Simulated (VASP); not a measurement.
Here is a VASP 6.6.1 calculation.

INCAR

```
PREC     = Accurate       # precision mode
ENCUT    = 520            # plane-wave cutoff, eV
EDIFF    = 1E-6           # SCF threshold, eV
ISMEAR   = -1             # smearing method
SIGMA    = 0.02           # smearing width, eV
LREAL    = False          # projectors in reciprocal space
LASPH    = True           # aspherical terms in the spheres
NELM     = 100            # most SCF steps
ALGO     = Normal         # electronic algorithm
ISIF     = 2              # what is computed and relaxed
LWAVE    = False          # write WAVECAR
LCHARG   = False          # write CHGCAR
GGA      = PE             # functional
NBANDS   = 21             # bands
```

Contents of KPOINTS:

```
Automatic mesh
0
Gamma
  8 8 6
```

File POSCAR:

```
AlGaN2
1.0
    2.9516567228      0.0000000000      0.0000000000
    0.0000000000      2.9516567228      0.0000000000
    0.0000000000      0.0000000000      4.1781652093
Al N Ga
1 2 1
Direct
    0.0000000000      0.0000000000      0.0000000000
    0.0000000000      0.0000000000      0.5000000000
    0.5000000000      0.5000000000      0.0000000000
    0.5000000000      0.5000000000      0.5000000000
```

Potentials or basis: VASP PAW PBE potentials, release 64 (Al, N, Ga_d).

Command:

```sh
$ cat potpaw_PBE.64/Al/POTCAR potpaw_PBE.64/N/POTCAR potpaw_PBE.64/Ga_d/POTCAR > POTCAR
$ mpirun -np 1 vasp_std > vasp.out
```

Task: Predict the band gap on the k mesh.

Result: 0.97 eV (least direct gap 2.04 eV).

Task: Estimate the pressure.

Result: 0.3 GPa.

A k mesh can miss the band edges.

Timing: the PBE single point behind this (4 atoms in its input) took 12 s of wall time on one MPI rank of Intel Xeon 6975P-C (Granite Rapids). The host was shared, so the time is rough.
